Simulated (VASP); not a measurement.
Runs of VASP 6.6.1 on CdSiN2. The structure is that of space group P-4m2 (No. 115), or close to it. The cells are those of the table. 

```tsv
cell	gap on the mesh (eV)	pressure (GPa)	largest force (eV/Å)
a = 3.064, b = 3.064, c = 5.161 Å, 4 atoms	1.37	-4.7	0.21
a = 3.093, b = 3.093, c = 5.210 Å, 4 atoms	(b)	(a)	0.30
a = 3.034, b = 3.034, c = 5.110 Å, 4 atoms	1.55	0.9	0.12
a = 3.003, b = 3.003, c = 5.059 Å, 4 atoms	(c)	7.6	0.01
```

Alike in all rows: task single point; level r2SCAN; potentials or basis VASP PAW PBE potentials, release 64 (Cd, N, Si); no spin polarisation; k mesh 8 × 8 × 4; cutoff (eV) 520; smearing gaussian 0.01 eV.

**Question.** Estimate the missing entries.

**Answer.** (a) -9.5; (b) 1.19; (c) 1.74.

Caveats: the PAW data sets were made with another functional, which shifts forces and pressure a little; the cell stands under tension (at least some runs); the cell stands under pressure (at least some runs).

A k mesh can miss the band edges, and the runs leave out spin-orbit coupling on Cd.

Timing: 4 timed runs behind this (r2SCAN single point; inputs of 4 atoms) took 52 s to 2.6 min of wall time each, on one MPI rank of various AMD EPYC and Intel Xeon processors. Launch command: `mpirun -np 1 vasp_std > vasp.out`. The hosts were shared with other jobs, which can slow a run.
